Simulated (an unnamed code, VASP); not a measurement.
One calculation of Ag, two programs

The input POSCAR:

```
Ag
1.0
   -1.5428202178      1.5428202178      1.4592929085
    1.5428202178     -1.5428202178      1.4592929085
    1.5428202178      1.5428202178     -1.4592929085
Ag
1
Direct
    0.0000000000      0.0000000000      0.0000000000
```

The input INCAR.step1:

```
ALGO     = Normal         # electronic algorithm
EDIFF    = 1E-4           # SCF threshold, eV
ENCUT    = 600            # plane-wave cutoff, eV
GGA      = PE             # functional
ISMEAR   = 0              # smearing method
LASPH    = True           # aspherical terms in the spheres
LCHARG   = False          # write CHGCAR
LREAL    = False          # projectors in reciprocal space
LWAVE    = True           # write WAVECAR
NELM     = 60             # most SCF steps
PREC     = Accurate       # precision mode
SIGMA    = 0.1            # smearing width, eV
```

Contents of INCAR.step2:

```
ALGO     = Normal         # electronic algorithm
EDIFF    = 1E-6           # SCF threshold, eV
EDIFFG   = -0.05          # ionic threshold
ENCUT    = 600            # plane-wave cutoff, eV
IBRION   = 2              # ionic algorithm
ISIF     = 3              # what is computed and relaxed
ISMEAR   = 0              # smearing method
ISTART   = 1            
LASPH    = True           # aspherical terms in the spheres
LCHARG   = False          # write CHGCAR
LMIXTAU  = True         
LREAL    = False          # projectors in reciprocal space
LWAVE    = False          # write WAVECAR
METAGGA  = R2SCAN         # meta-GGA
NELM     = 60             # most SCF steps
NSW      = 80             # ionic steps
PREC     = Accurate       # precision mode
SIGMA    = 0.1            # smearing width, eV
```

KPOINTS

```
k-points
0
Gamma
  10 10 10
```

Input for the unnamed code:

```yaml
crystal:
  lattice:
    - [-1.5428202178, 1.5428202178, 1.4592929085]
    - [1.5428202178, -1.5428202178, 1.4592929085]
    - [1.5428202178, 1.5428202178, -1.4592929085]
  atoms:
    - { symbol: Ag, position: [0.0, 0.0, 0.0] }
basis:
  ecutwfc: 500
kpoints:
  mp_grid: { grid: [10, 10, 10] }
hamiltonian:
  xc: r2scan
scf:
  occupations: { method: gaussian, width: 0.1 }
output:
  forces: true
  stress: true
  eigenvalues: true
relax:
  adjacent_minimum: "off"
  f_tol: 0.05
  max_steps: 60
  cell: { stress_tol: 0.5 }
```

Alike in both runs: task relaxation of cell and atoms; functional r2SCAN; k mesh 10 × 10 × 10; occupations gaussian, width 0.1 eV; no spin polarisation.

|  | VASP | unnamed code |
| --- | --- | --- |
| version | VASP 6.6.1 | unnamed code |
| potentials or method | VASP PAW PBE potentials, release 64 (Ag), cutoff 600 eV | scalar-relativistic, plane waves, PAW |
| valence electrons in the cell | 11 | 19 |

VASP gave:

```
gap on the k mesh at the Fermi level, each at its own relaxed structure (eV) : none
relaxed volume (Å³/atom)                                                     : 17.50
relaxed length of the cell vector where the two differ most in proportion (Å)              : 2.842
```

Problem. Which values does the unnamed code return?

Solution. gap on the k mesh at the Fermi level, each at its own relaxed structure (eV): none; relaxed volume (Å³/atom): 17.46; relaxed length of the cell vector where the two differ most in proportion (Å): 2.839.

VASP's potentials were made for PBE, not for r2SCAN. A gap of «none» marks a metal or a gap that the smearing closes. VASP's potentials hold 11 valence electrons a cell and the unnamed code's 19, so a difference there can come from the potentials and not from the codes.

Noted on VASP's run: the volume moved by over 15 %.

How long it took:

|  | unnamed code | VASP |
| --- | --- | --- |
| wall time | 15 s | not given |
| run on | 1 thread | 1 core |
| processor | Arm Neoverse V2 | Intel Xeon 6975P-C (Granite Rapids) |
| launch command | `dft run input.yaml --threads 1 --pin off --max-ram 2560MiB --backend cpu --events-out ev --progress --plain --runs-dir out` | `mpirun -np 1 vasp_std > vasp.out` |

Each run was timed once on a shared host, so it is rough. The unnamed code's time covers its whole relaxation, of 6 steps. The unnamed code was a development build.
